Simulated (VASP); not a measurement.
# WC (P-6m2) in VASP: vibrations by perturbation theory with PBEsol

Aim: the vibrations by perturbation theory of WC with PBEsol.

Program: VASP 6.6.1. These are calculated values, not measurements. Logs are shortened: lines on timing, memory, paths and dates and some standing lists are left out, and cuts for length are marked.

## (1) The cell of the first run

It takes space group P-6m2 (No. 187, hexagonal). The conventional cell has a = 2.920 Å, b = 2.920 Å, c = 2.842 Å, α = 90.00°, β = 90.00°, γ = 120.00°. Within 3.0 Å of W (site symmetry -6m2) lie 6 C at 2.20 Å and 8 W at 2.84 to 2.92 Å. Within 3.0 Å of C (site symmetry -6m2) lie 6 W at 2.20 Å and 8 C at 2.84 to 2.92 Å.

## (2) Vibrations by perturbation theory, PBEsol (10.49 Å³/atom)

Input file INCAR:

```
SYSTEM = WC
ALGO = Normal ; EDIFF = 1E-8
ENCUT = 600 ; GGA = PS
GGA_COMPAT = .FALSE. ; IBRION = 8
ISIF = 2 ; ISMEAR = -1
LASPH = .TRUE. ; LCHARG = .TRUE.
LREAL = .FALSE. ; LWAVE = .FALSE.
NELM = 120 ; NSW = 1
PREC = Accurate ; SIGMA = 0.15
```

Input file KPOINTS:

```
k-points
0
G
  18 18 14
  0 0 0
```

Input file POSCAR:

```
WC
1.0
    2.9203333213      0.0000000000      0.0000000000
   -1.4601666607      2.5290828438      0.0000000000
    0.0000000000      0.0000000000      2.8418649925
W C
1 1
Direct
    0.0000000000      0.0000000000      0.0000000000
    0.6666666667      0.3333333333      0.5000000000
```

Potentials or basis: VASP PAW PBE potentials, release 64 (W_sv, C).

Run with:

```bash
cat potpaw_PBE.64/W_sv/POTCAR potpaw_PBE.64/C/POTCAR > POTCAR
mpirun -np 1 vasp_std > vasp.out
```

OUTCAR:

```text
SYSTEM = WC
   EDIFF = 1E-8
   ENCUT = 600
   GGA = PS
   IBRION = 8
   ISIF = 2
   ISMEAR = -1
   LASPH = .TRUE.
   LREAL = .FALSE.
   NELM = 120
   NSW = 1
   PREC = Accurate

 ion  position               nearest neighbor table
   1  0.000  0.000  0.000-   2 2.20   2 2.20   2 2.20   2 2.20   2 2.20   2 2.20
   2  0.667  0.333  0.500-   1 2.20   1 2.20   1 2.20   1 2.20   1 2.20   1 2.20

  LATTYP: Found a hexagonal cell.
 ALAT       =     2.9203333213
 C/A-ratio  =     0.9731303519

  Lattice vectors:

 A1 = (   2.9203333213,   0.0000000000,   0.0000000000)
 A2 = (  -1.4601666607,   2.5290828438,   0.0000000000)
 A3 = (   0.0000000000,   0.0000000000,   2.8418649925)

Analysis of symmetry for initial positions (statically):
=====================================================================
 Subroutine PRICEL returns:
 Original cell was already a primitive cell.

 Routine SETGRP: Setting up the symmetry group for a
 hexagonal supercell.

 Subroutine GETGRP returns: Found 12 space group operations
 (whereof 12 operations were pure point group operations)
 out of a pool of 24 trial point group operations.

The static configuration has the point symmetry D_3h.

Analysis of symmetry for dynamics (positions and initial velocities):
=====================================================================
 Subroutine PRICEL returns:
 Original cell was already a primitive cell.

 Routine SETGRP: Setting up the symmetry group for a
 hexagonal supercell.

 Subroutine GETGRP returns: Found 12 space group operations
 (whereof 12 operations were pure point group operations)
 out of a pool of 24 trial point group operations.

The dynamic configuration has the point symmetry D_3h.

 Subroutine INISYM returns: Found 12 space group operations
 (whereof 12 operations are pure point group operations),
 and found     1 'primitive' translations

----------------------------------------------------------------------------------------

                                     Primitive cell

  volume of cell :      20.9893

  direct lattice vectors                    reciprocal lattice vectors
     2.920333321  0.000000000  0.000000000     0.342426665  0.197700127  0.000000000
    -1.460166661  2.529082844  0.000000000     0.000000000  0.395400254  0.000000000
     0.000000000  0.000000000  2.841864993     0.000000000  0.000000000  0.351881600

  length of vectors
     2.920333321  2.920333321  2.841864993     0.395400254  0.395400254  0.351881600

  position of ions in fractional coordinates (direct lattice)
     0.000000000  0.000000000  0.000000000
     0.666666667  0.333333333  0.500000000

  ion indices of the primitive-cell ions
   primitive index   ion index
                 1           1
                 2           2

----------------------------------------------------------------------------------------

 KPOINTS: k-points

Automatic generation of k-mesh.
 Grid dimensions read from file:
 generate k-points for:   18   18   14

 Generating k-lattice:

  Cartesian coordinates                     Fractional coordinates (reciprocal lattice)
     0.019023704  0.010983340  0.000000000     0.055555556 -0.000000000  0.000000000
     0.000000000  0.021966681  0.000000000     0.000000000  0.055555556  0.000000000
     0.000000000  0.000000000  0.025134400     0.000000000  0.000000000  0.071428571

  Length of vectors
     0.021966681  0.021966681  0.025134400

  Shift w.r.t. Gamma in fractional coordinates (k-lattice)
     0.000000000  0.000000000  0.000000000
[... 78 lines left out ...]
   AEXX    =    0.0000 exact exchange contribution
   IVDW    =     0    specifies the selected vdW correction
   LEPSILON=     F    determine dielectric tensor
   LRPA    =     F    only Hartree local field effects (RPA)
 non-spin polarized calculation
  energy-cutoff  :      600.00
  volume of cell :       20.99
 maximum number of plane-waves:       720
 NGX is ok and might be reduce to    24

--------------------------------------- Ionic step        1  -------------------------------------------

 number of electron      18.0000001 magnetization

 Free energy of the ion-electron system (eV)
  ---------------------------------------------------
  ext. energy  EPLUGINS =         0.00000000
  ---------------------------------------------------
  free energy    TOTEN  =       -23.90502231 eV

  energy without entropy =      -23.88104146  energy(sigma->0) =      -23.89303189

 E-fermi :  10.8101     XC(G=0): -13.8641

 val. band max:       10.8028372994   @ k =   0.3333   0.2222   0.0000
 cond. band min:      10.8540239775   @ k =   0.4444   0.0556   0.5000
 fundamental gap:      0.0511866782
 Fermi energy:        10.8100829395

 k-point     1 :       0.0000    0.0000    0.0000
  band No.  band energies     occupation
      1     -63.1836      2.00000
      2     -27.1663      2.00000
      3     -27.0738      2.00000
      4     -27.0738      2.00000
      5      -3.5726      2.00000
      6       6.5097      2.00000
      7       7.4688      2.00000
      8       7.4688      2.00000
      9      10.9118      0.67339
     10      13.9516      0.00000
     11      13.9516      0.00000
     12      16.3730      0.00000
     13      16.3730      0.00000
[... 354 lines left out ...]
  band No.  band energies     occupation
      1     -63.1286      2.00000
      2     -27.8054      2.00000
      3     -27.3096      2.00000
      4     -27.0601      2.00000
      5      -0.2143      2.00000
      6       3.9412      2.00000
      7       7.1927      2.00000
      8       7.3407      2.00000
      9      10.2868      1.94073
     10      12.5767      0.00002
     11      14.2827      0.00000
     12      15.4980      0.00000
     13      18.2369      0.00000

 [... further k-points ...]
[... 5 lines left out ...]
  --------------------------------------------------------------------------------------
  -------------------------------------------------------------------------------------
  Total       -0.8781991     -0.8781991     -0.8372804      0.0000000     -0.0000000      0.0000000
  in kB      -67.0354716    -67.0354716    -63.9120292      0.0000000     -0.0000000      0.0000000
  external PRESSURE =     -65.9943242 kB  Pullay stress =       0.0000000 kB

 VOLUME and BASIS-vectors are now :
 -----------------------------------------------------------------------------
  energy-cutoff  :      600.00
  volume of cell :       20.99
      direct lattice vectors                 reciprocal lattice vectors
     2.920333321  0.000000000  0.000000000     0.342426665  0.197700127  0.000000000
    -1.460166661  2.529082844  0.000000000     0.000000000  0.395400254  0.000000000
     0.000000000  0.000000000  2.841864993     0.000000000  0.000000000  0.351881600

 POSITION                                       TOTAL-FORCE (eV/Angst)
 -----------------------------------------------------------------------------------
      0.00000      0.00000      0.00000        -0.000000      0.000000      0.000000
      1.46017      0.84303      1.42093         0.000000     -0.000000      0.000000
 -----------------------------------------------------------------------------------
    total drift:                                0.000000     -0.000000      0.000000

  FREE ENERGIE OF THE ION-ELECTRON SYSTEM (eV)
  ---------------------------------------------------
  free  energy   TOTEN  =       -23.9050223149 eV

  energy  without entropy=      -23.8810414596  energy(sigma->0) =      -23.89303189

[... ionic steps 2 to 3 ...]

--------------------------------------- Ionic step        4  -------------------------------------------

------------------------ aborting loop because EDIFF is reached ----------------------------------------
[... 11 lines left out ...]
[... ionic steps 8 to 8 ...]

--------------------------------------- Ionic step        9  -------------------------------------------

 Free energy of the ion-electron system (eV)
  ---------------------------------------------------
  ---------------------------------------------------
  free energy    TOTEN  =        -0.12081005 eV

  energy without entropy =       -0.12081004

------------------------ aborting loop because EDIFF is reached ----------------------------------------

 INTERNAL STRAIN TENSOR  FOR ION    2  DIRECTION 3   (eV/Angst):
 -----------------------------------------------------------------------------
     0.01317  0.00000 -0.00000
    -0.00000  0.01317 -0.00000
    -0.00000  0.00000 -0.02009

 INTERNAL STRAIN TENSOR FOR ION    2 for displacements in x,y,z  (eV/Angst):
          X           Y           Z          XY          YZ          ZX
  --------------------------------------------------------------------------------
  x     0.00000    -0.00000     0.00000    -4.78499     0.00000     0.00000
  y    -4.78499     4.78499     0.00000    -0.00000     0.00000     0.00000
  z     0.00000     0.00000     0.00000     0.00000     0.00000    -0.00000

 SECOND DERIVATIVES (NOT SYMMETRIZED)
 ------------------------------------
               1X          1Y          1Z          2X          2Y          2Z
  1X   -15.172319    0.000000    0.000000   15.172319   -0.000000    0.000000
  1Y     0.000000  -15.172319    0.000000   -0.000000   15.172319    0.000000
  1Z     0.000000    0.000000  -13.344351   -0.000000    0.000000   13.344351
  2X    15.172082   -0.000000    0.000000  -15.172082    0.000000    0.000000
  2Y    -0.000000   15.172082    0.000000    0.000000  -15.172082    0.000000
  2Z     0.000000   -0.000000   13.343449    0.000000    0.000000  -13.343449

 Eigenvectors and eigenvalues of the dynamical matrix
 ----------------------------------------------------

   1 f  =   18.135357 THz   113.947808 2PiTHz  604.930390 cm-1    75.001776 meV
             X         Y         Z           dx          dy          dz
      0.000000  0.000000  0.000000    -0.112875    0.220418    0.000000
      1.460167  0.843028  1.420932     0.441607   -0.862356    0.000000
[... 21 lines left out ...]
   6 f/i=    0.000138 THz     0.000866 2PiTHz    0.004599 cm-1     0.000570 meV
             X         Y         Z           dx          dy          dz
      0.000000  0.000000  0.000000    -0.000000   -0.000000   -0.968851
      1.460167  0.843028  1.420932    -0.000000   -0.000000   -0.247645

--------------------------------------------------------------------------------------------------------

 ELASTIC MODULI CONTR FROM IONIC RELAXATION (kBar)
 Direction    XX          YY          ZZ          XY          YZ          ZX
 --------------------------------------------------------------------------------
 XX         -89.8419     89.8419     -0.0000      0.0000      0.0000     -0.0000
 YY          89.8419    -89.8419      0.0000      0.0000     -0.0000      0.0000
 ZZ          -0.0000      0.0000     -0.0000      0.0000     -0.0000     -0.0000
 XY           0.0000      0.0000      0.0000    -89.8419      0.0000     -0.0000
 YZ           0.0000     -0.0000     -0.0000      0.0000     -0.0000     -0.0000
 ZX          -0.0000      0.0000     -0.0000     -0.0000     -0.0000     -0.0000
 --------------------------------------------------------------------------------
```

It took 27 min on 1 thread of Oxide Virtual Turin-like, shared host; peak memory 0.93 GiB.

Results:

| Quantity | Value |
| --- | --- |
| Highest phonon frequency at Γ | 605 cm⁻¹ |

Phonon frequencies in cm⁻¹ (negative: imaginary):
| q point | frequencies |
| --- | --- |
| (0.000, 0.000, 0.000) | 0 0 0 567 605 605 |

Caveat: the cell stands under pressure or tension, which shifts response properties; the PAW data sets were made with another functional, which shifts forces and pressure a little; spin-orbit coupling is left out, which moves the levels of the heavy elements.
